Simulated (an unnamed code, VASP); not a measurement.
## Mo: VASP beside the unnamed code

```
Mo
1.0
     0.00000    2.62826    2.62826
     2.62826    0.00000    2.62826
     2.62826    2.62826    0.00000
Mo
2
Cartesian
  2.6283 2.6283 2.6283
  3.9424 3.9424 3.9424
```

Alike in both runs: task relaxation of cell and atoms; functional PBEsol; k mesh 6 × 6 × 6; occupations gaussian, width 0.1 eV; no spin polarisation.

|  | VASP | unnamed code |
| --- | --- | --- |
| version | VASP 6.6.1 | unnamed code |
| potentials or method | VASP PAW PBE potentials, release 64 (Mo_sv), cutoff 600 eV | scalar-relativistic, plane waves, PAW |
| valence electrons in the cell | 28 | 28 |

```tsv
	VASP	unnamed code	unnamed code less VASP
gap on the k mesh at the Fermi level, each at its own relaxed structure (eV)	none	none	-
relaxed volume (Å³/atom)	22.13	22.04	-0.090
relaxed cell length with the largest relative difference (Å)	3.970	3.965	-0.0054
```

VASP's potentials were made for PBE, not for PBEsol. A gap of «none» marks a metal or a gap that the smearing closes.

Noted on VASP's run: the volume moved by over 15 %.
